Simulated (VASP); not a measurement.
Set up this calculation in VASP 6.6.1, as the native input.

* Task: single point
* Functional: PBE
* Potentials or basis: VASP PAW PBE potentials, release 64 (Si, Li_sv)
* Cutoff: 520 eV
* k mesh: 2 × 2 × 2
* Occupations: gaussian, width 0.05 eV
* Spin: collinear spin, zero start
* Starting moments: [0.0, 0.0, 0.0, 0.0, 0.0, 0.0, 0.0, 0.0, 0.0, 0.0, 0.0, 0.0, 0.0, 0.0, 0.0, 0.0, 0.0] μB
* Dipole correction: no
* Further INCAR settings: LREAL = Auto; ALGO = Normal; EDIFF = 1e-06; NBANDS = 52

The structure of LiSi16 (a cell with a defect) lies in POSCAR:

```
LiSi16
1.0
    0.0000000000      5.4300000000      5.4300000000
    5.4300000000      0.0000000000      5.4300000000
    5.4300000000      5.4300000000      0.0000000000
Si Li
16 1
Direct
    0.0075617864     -0.0153999079      0.0065175875
    0.1251375691      0.1198320442      0.1409296501
   -0.0221511971      0.0093069982      0.5087777164
    0.1256786372      0.1194497238      0.6189200737
    0.0075518416      0.5070391344      0.0065104052
    0.1550398711      0.6169028545      0.1163737569
    0.0075618785      0.5070471455      0.4840707182
    0.1251373849      0.6414589319      0.6193031308
    0.4991376611     -0.0008023020      0.0043927256
    0.6334012891      0.1188950276      0.1245526703
    0.4996227440     -0.0010695212      0.4983995396
    0.6064401473      0.1319152855      0.6313847145
    0.5263963168      0.4919335175     -0.0085972376
    0.6333839779      0.6249541436      0.1244237569
    0.4991376611      0.5049231123      0.4986673112
    0.6334012891      0.6250836096      0.6183642726
    0.0611455801      0.3148667587      0.8143378453
```

The input as run:

INCAR

```
SYSTEM = LiSi16
PREC = Accurate ; ENCUT = 520
EDIFF = 1E-6 ; ISMEAR = 0
SIGMA = 0.05 ; LREAL = Auto
LASPH = .True. ; NELM = 150
ALGO = Normal ; ISIF = 2
LWAVE = .False. ; LCHARG = .False.
ISPIN = 2 ; MAGMOM = 0 0 0 0 0 0 0 0 0 0 0 0 0 0 0 0 0
LORBIT = 11 ; GGA = PE
NBANDS = 52
```

KPOINTS

```
regular mesh
0
Gamma
  2 2 2
  0 0 0
```

Potentials or basis: VASP PAW PBE potentials, release 64 (Si, Li_sv).

Run with:

```sh
$ cat potpaw_PBE.64/Si/POTCAR potpaw_PBE.64/Li_sv/POTCAR > POTCAR
$ mpirun -np 1 vasp_std > vasp.out
```

It gave:

* Largest force: 0.062 eV/Å
* Net moment: 0.00 μB per cell
* Valence electrons inside the program's atomic spheres: Si 1.70, 1.71, 1.69 (each value once); Li 2.16

Caveat: the k points lie up to 0.50 Å⁻¹ apart; no moment was typed at the start, so none could form.

Run time: 6.8 min on 1 thread of Intel(R) Xeon(R) Platinum 8259CL CPU @ 2.50GHz (Skylake/Cascade Lake), on a shared host, peak memory 0.68 GiB.
